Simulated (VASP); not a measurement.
Wanted: the native input for a VASP 6.6.1 run.

- Task: single point
- Functional: PBE
- Potentials or basis: VASP PAW PBE potentials, release 64 (Zr_sv, H)
- Cutoff: 500 eV
- k mesh: 6 × 6 × 6
- Occupations: gaussian, width 0.1 eV
- Spin: no spin polarisation
- Dipole correction: no
- Further INCAR settings: ALGO = Normal; EDIFF = 1e-06; NBANDS = 18

The structure of ZrH6 lies in POSCAR:

```
ZrH6
1.0
    3.3648574466      0.0000000000      0.0000000000
    0.0000000000      3.3648574466      0.0000000000
    0.0000000000      0.0000000000      3.3648574466
Zr H
1 6
Direct
    0.5000000000      0.5000000000      0.5000000000
    0.0000000000      0.0000000000      0.6523924298
    0.0000000000      0.0000000000      0.3476075702
    0.0000000000      0.6523924298      0.0000000000
    0.0000000000      0.3476075702      0.0000000000
    0.3476075702      0.0000000000      0.0000000000
    0.6523924298      0.0000000000      0.0000000000
```

The cell was generated, and may not be a known phase.

One way to write it, as run:

INCAR

```
SYSTEM = ZrH6
ALGO = Normal ; EDIFF = 1E-6
ENCUT = 500 ; GGA = PE
GGA_COMPAT = .False. ; ISIF = 2
ISMEAR = 0 ; LASPH = .True.
LCHARG = .False. ; LREAL = .False.
LWAVE = .False. ; NBANDS = 18
NELM = 120 ; PREC = Accurate
SIGMA = 0.1
```

KPOINTS

```
k-points
0
Gamma
  6 6 6
  0 0 0
```

Potentials or basis: VASP PAW PBE potentials, release 64 (Zr_sv, H).

Run with:

```console
$ cat potpaw_PBE.64/Zr_sv/POTCAR potpaw_PBE.64/H/POTCAR > POTCAR
$ mpirun -np 1 vasp_std > vasp.out
```

It gave:

```yaml
Pressure: -0.4 GPa
Largest_force: 0.006 eV/Å
Band_gap_on_the_k_mesh: zero (bands 9 and 10 overlap by 4.11 eV)
```

Wall time 13 s on 1 thread of Intel(R) Xeon(R) Processor (Emerald Rapids) (shared host), peak memory 0.16 GiB.
